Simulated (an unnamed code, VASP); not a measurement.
## NbC7: VASP beside the unnamed code

```
Nb C
1.0
     5.59835    0.00000    0.00000
    -2.79918    4.84832    0.00000
     0.00000    0.00000    4.14511
Nb C
1 7
Direct
  0.00000 0.00000 0.77953
  0.38546 0.00020 0.77933
  0.99980 0.38526 0.77933
  0.61474 0.61454 0.77933
  0.61454 0.99980 0.77933
  0.00020 0.61474 0.77933
  0.38526 0.38546 0.77933
  0.00000 0.00000 0.27962
```

Alike in both runs: functional PBE; k mesh 3 × 3 × 4; occupations gaussian, width 0.2 eV; no spin polarisation.

The unnamed code relaxed the structure, and its values are those at the end. VASP's run is a single point on that final structure, the one shown.

```csv
,VASP,unnamed code
version,VASP 6.6.1,unnamed code
potentials or method,"VASP PAW PBE potentials, release 64 (Nb_sv, C)","scalar-relativistic, plane waves, PAW"
plane-wave cutoff (eV),600,420
valence electrons in the cell,41,41
```

|  | VASP | unnamed code | unnamed code less VASP |
| --- | --- | --- | --- |
| gap on the k mesh at the Fermi level (eV) | none | none | - |
| pressure (GPa) | -0.5 | -0.2 | +0.26 |
| rms of the force components (eV/Å) | 0.061 | 0.015 | -0.0452 |

A gap of «none» marks a metal or a gap that the smearing closes.

The k mesh is coarse, so the values compare programs but aren't converged.

How long it took:

|  | VASP | unnamed code |
| --- | --- | --- |
| wall time | not given | 31 s |
| run on | 1 core | 1 thread |
| processor | Intel Xeon (Emerald Rapids) | Intel Xeon Platinum 8375C (Ice Lake) |
| launch command | `mpirun -np 1 vasp_std > vasp.out` | `dft run input.yaml --threads 1 --pin off --max-ram 2560MiB --backend cpu --events-out ev --progress --plain --runs-dir out` |

Each time is that of a single run on a shared host, so it is rough. The unnamed code's time covers its whole relaxation, of 8 steps. The unnamed code was a development build.
